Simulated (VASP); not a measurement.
A run of VASP 6.6.1 is set up as follows.

INCAR

```
ALGO = Normal ; EDIFF = 1E-6
ENCUT = 520 ; GGA = PS
ISIF = 2 ; ISMEAR = 0
IVDW = 12 ; LASPH = T
LCHARG = F ; LREAL = F
LWAVE = F ; NBANDS = 28
NELM = 60 ; PREC = Accurate
SIGMA = 0.15
```

Contents of KPOINTS:

```
k-points
0
Gamma
  14 14 12
```

Contents of POSCAR:

```
SnO
1.0
    4.0136466639      0.0000000000      0.0000000000
    0.0000000000      4.0136466639      0.0000000000
    0.0000000000      0.0000000000      4.3394255593
Sn O
2 2
Direct
    0.0000000000      0.5000000000      0.2385000000
    0.5000000000      0.0000000000      0.7615000000
    0.0000000000      0.0000000000      0.0000000000
    0.5000000000      0.5000000000      0.0000000000
```

Potentials or basis: VASP PAW PBE potentials, release 64 (Sn_d, O).

The run is started by

```sh
$ cat potpaw_PBE.64/Sn_d/POTCAR potpaw_PBE.64/O/POTCAR > POTCAR
$ mpirun -np 1 vasp_std > vasp.out
```

Problem. What does it give for the dispersion energy per atom?

Solution. -0.216 eV.

Problem. Estimate the largest force.

Solution. 0.485 eV/Å.

Problem. What does it give for the pressure?

Solution. -4.6 GPa.

Forces on the atoms (eV/Å):
```
Sn   0.000  0.000  0.485
Sn   0.000  0.000 -0.485
O    0.000  0.000  0.000
O    0.000  0.000  0.000
```

Caveat: the stress differs along the axes, from -8 to 1 GPa; the PAW data sets were made with another functional, which shifts forces and pressure a little.

Run time: the PBEsol+D3(BJ) single point behind this (4 atoms in its input) took 9.9 min (wall time) on one MPI rank of Intel Xeon 8259CL. The host was shared with other jobs, which can slow a run.
